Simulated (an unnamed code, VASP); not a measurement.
One calculation of Cl, two programs

```
Cl
1.0
     3.44148   -1.93846    0.00000
     3.44148    1.93846    0.00000
     0.00000    0.00000    8.00078
Cl
4
Direct
  0.12687 0.87313 0.11125
  0.62687 0.37313 0.38875
  0.87313 0.12687 0.88875
  0.37313 0.62687 0.61125
```

Alike in both runs: task relaxation of cell and atoms; functional PBEsol; k mesh 8 × 8 × 4; occupations gaussian, width 0.02 eV; no spin polarisation.

|  | VASP | unnamed code |
| --- | --- | --- |
| version | VASP 6.6.1 | unnamed code |
| potentials or method | VASP PAW PBE potentials, release 64 (Cl) | scalar-relativistic, plane waves, PAW |
| plane-wave cutoff (eV) | 500 | 420 |
| valence electrons in the cell | 28 | 28 |

```csv
,VASP,unnamed code,unnamed code less VASP
"gap on the k mesh at the Fermi level, each at its own relaxed structure (eV)",2.13,2.02,-0.112
relaxed volume (Å³/atom),26.74,26.69,-0.057
relaxed length of the cell vector where the two differ most in proportion (Å),8.012,8.001,-0.0114
```

VASP's potentials were made for PBE, not for PBEsol.
